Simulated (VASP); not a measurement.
Input of a VASP 6.6.1 run:

INCAR

```
PREC = Accurate ; ENCUT = 600
EDIFF = 1E-6 ; ISMEAR = 1
SIGMA = 0.001 ; LREAL = F
LASPH = T ; NELM = 120
ALGO = Normal ; ISIF = 2
LWAVE = F ; LCHARG = T
GGA = PE ; LELF = T
LVHAR = T ; NBANDS = 14
GGA_COMPAT = F
```

File KPOINTS:

```
regular mesh
0
Gamma
  6 6 6
```

The input POSCAR:

```
NaF
1.0
    0.0000000000      2.2971680881      2.2971680881
    2.2971680881      0.0000000000      2.2971680881
    2.2971680881      2.2971680881      0.0000000000
Na F
1 1
Direct
    0.0000000000      0.0000000000      0.0000000000
    0.5000000000      0.5000000000      0.5000000000
```

Potentials or basis: VASP PAW PBE potentials, release 64 (Na_pv, F).

Run with:

```console
$ cat potpaw_PBE.64/Na_pv/POTCAR potpaw_PBE.64/F/POTCAR > POTCAR
$ mpirun -np 1 vasp_std > vasp.out
```

Q: What does it give for the band gap on the k mesh?

A: 6.44 eV.

Q: Predict the pressure.

A: 3.4 GPa.

Caveat: the cell stands under pressure.

The PBE single point behind this (2 atoms in its input) took 6 s of wall time on one MPI rank of Intel Xeon 8481C. The host was shared with other jobs.
